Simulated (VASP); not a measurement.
A run of VASP 6.6.1 is set up as follows.

POSCAR

```
NbP
1.0
    2.5842003300      2.5842003300      0.0000000000
   -2.5842003300      2.5842003300      0.0000000000
    0.0000000000      0.0000000000      5.1684006700
Nb P
2 2
Direct
    0.0000000000      0.0000000000      0.0000000000
    0.5000000000      0.5000000000      0.5000000000
    0.0000000000      0.0000000000      0.5000000000
    0.5000000000      0.5000000000      0.0000000000
```

File INCAR.step1:

```
SYSTEM = NbP
  ALGO = Normal
  EDIFF = 1E-5
  ENCUT = 550
  GGA = PE
  GGA_COMPAT = .FALSE.
  ISMEAR = 0
  ISPIN = 2
  LASPH = .TRUE.
  LCHARG = .FALSE.
  LMAXMIX = 4
  LREAL = .FALSE.
  LWAVE = .TRUE.
  MAGMOM = 2 2 0 0
  NBANDS = 30
  NELM = 200
  PREC = Accurate
  SIGMA = 0.0386
```

Contents of INCAR.step2:

```
SYSTEM = NbP
  ALGO = Normal
  EDIFF = 1E-6
  ENCUT = 550
  GGA_COMPAT = .FALSE.
  ISIF = 2
  ISMEAR = 0
  ISPIN = 2
  ISTART = 1
  LASPH = .TRUE.
  LCHARG = .FALSE.
  LMAXMIX = 4
  LMIXTAU = .TRUE.
  LORBIT = 11
  LREAL = .FALSE.
  LWAVE = .FALSE.
  MAGMOM = 2 2 0 0
  METAGGA = R2SCAN
  NBANDS = 30
  NELM = 200
  PREC = Accurate
  SIGMA = 0.0386
```

File KPOINTS:

```
k-points
0
G
  7 7 5
  0 0 0
```

Potentials or basis: VASP PAW PBE potentials, release 64 (Nb_sv, P).

Launch:

```bash
$ cat potpaw_PBE.64/Nb_sv/POTCAR potpaw_PBE.64/P/POTCAR > POTCAR
$ cp INCAR.step1 INCAR
$ mpirun -np 1 vasp_std > vasp.out
$ cp INCAR.step2 INCAR
$ mpirun -np 1 vasp_std > vasp.out
```

Q: Predict the site moments.

A: Nb +0.11; P +0.01 μB.

Q: Estimate the pressure.

A: -9.5 GPa.

Q: Predict the net moment.

A: 0.33 μB per cell.

Stress tensor (GPa, compression positive):
```
-9.85  0.00  0.00
 0.00 -9.85  0.00
 0.00  0.00 -8.76
```

Caveat: the cell stands under tension; a moment this small can come from the mesh or the smearing; the PAW data sets were made with another functional, which shifts forces and pressure a little.

Run time: the r2SCAN single point behind this (4 atoms in its input) took 5 min of wall time on one MPI rank of virtual AMD Turin. The host was shared with other jobs.
